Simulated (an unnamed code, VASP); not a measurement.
# One calculation of Ge, two programs

```
CELL_PARAMETERS angstrom
3.99697 0.00000 0.00000
-1.99848 3.46148 0.00000
0.00000 0.00000 6.49742
ATOMIC_POSITIONS crystal
Ge 0.66667 0.33333 0.06193
Ge 0.33333 0.66667 0.56193
Ge 0.66667 0.33333 0.43807
Ge 0.33333 0.66667 0.93807
```

Change from the starting cell: strain along c alone, the other axes held, atoms relaxed: -1.5 %.

Alike in both runs: functional PBEsol; k mesh 18 × 18 × 8; occupations gaussian, width 0.1 eV; no spin polarisation.

The unnamed code relaxed the structure, and its values are those at the end. VASP's run is a single point on that final structure, the one shown.

```csv
,VASP,unnamed code
version,VASP 6.6.1,unnamed code
potentials or method,"VASP PAW PBE potentials, release 64 (Ge_d)","scalar-relativistic, plane waves, PAW"
plane-wave cutoff (eV),520,420
valence electrons in the cell,56,56
```

VASP gave:

- gap on the k mesh at the Fermi level (eV): none
- pressure (GPa): 1.0
- rms of the force components (eV/Å): 0.004

Question: Which values does the unnamed code return?

Answer: gap on the k mesh at the Fermi level (eV): none; pressure (GPa): 1.1; rms of the force components (eV/Å): 0.004.

VASP's potentials were made for PBE, not for PBEsol. A gap of «none» marks a metal or a gap that the smearing closes. The unnamed code's warnings: stress scf threshold loose.

How long it took:

|  | unnamed code | VASP |
| --- | --- | --- |
| wall time | 41 s | not given |
| run on | 1 thread | 1 core |
| processor | Intel Xeon 6975P-C (Granite Rapids) | Intel Xeon 6975P-C (Granite Rapids) |
| launch command | `dft run input.yaml --threads 1 --pin off --max-ram 2560MiB --backend cpu --events-out ev --progress --plain --runs-dir out` | `mpirun -np 1 vasp_std > vasp.out` |

Each run was timed once on a shared host, so it is rough. The unnamed code's time covers its whole relaxation, of 3 steps. The unnamed code was a development build. These times show the scale of the cost.
